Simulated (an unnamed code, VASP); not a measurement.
## Two plane-wave programs on SiC2

```
CELL_PARAMETERS angstrom
2.67882 0.00000 0.00000
-1.33941 2.31992 0.00000
0.00000 0.00000 13.13808
ATOMIC_POSITIONS crystal
Si 0.66667 0.33333 0.83333
Si 0.66667 0.33333 0.16667
C 0.33333 0.66667 0.66667
C 0.33333 0.66667 0.00000
C 0.33333 0.66667 0.33333
C 0.66667 0.33333 0.50000
```

Alike in both runs: task relaxation of cell and atoms; functional PBE; k mesh 6 × 6 × 2; occupations gaussian, width 0.1 eV; no spin polarisation.

|  | VASP | unnamed code |
| --- | --- | --- |
| version | VASP 6.6.1 | unnamed code |
| potentials or method | VASP PAW PBE potentials, release 64 (Si, C), cutoff 600 eV | scalar-relativistic, plane waves, PAW |
| valence electrons in the cell | 24 | 24 |

|  | VASP | unnamed code | unnamed code less VASP |
| --- | --- | --- | --- |
| gap on the k mesh at the Fermi level, each at its own relaxed structure (eV) | none | none | - |
| relaxed volume (Å³/atom) | 8.25 | 8.25 | +0.004 |
| relaxed cell length with the largest relative difference (Å) | 2.705 | 2.706 | +0.0011 |

A gap of «none» marks a metal or a gap that the smearing closes.

The k mesh is coarse, so the values compare programs but aren't converged. Noted on VASP's run: the volume moved by over 15 %.

Time and hardware:

- unnamed code: 100 s of wall time on 1 thread of an Intel Xeon at 2.5 GHz (Skylake/Cascade Lake), started by `dft run input.yaml --threads 1 --pin off --max-ram 2560MiB --backend cpu --events-out ev --progress --plain --runs-dir out`.

Each run was timed once on a shared host, so it is rough. The unnamed code's time covers its whole relaxation, of 16 steps. The unnamed code was a development build.
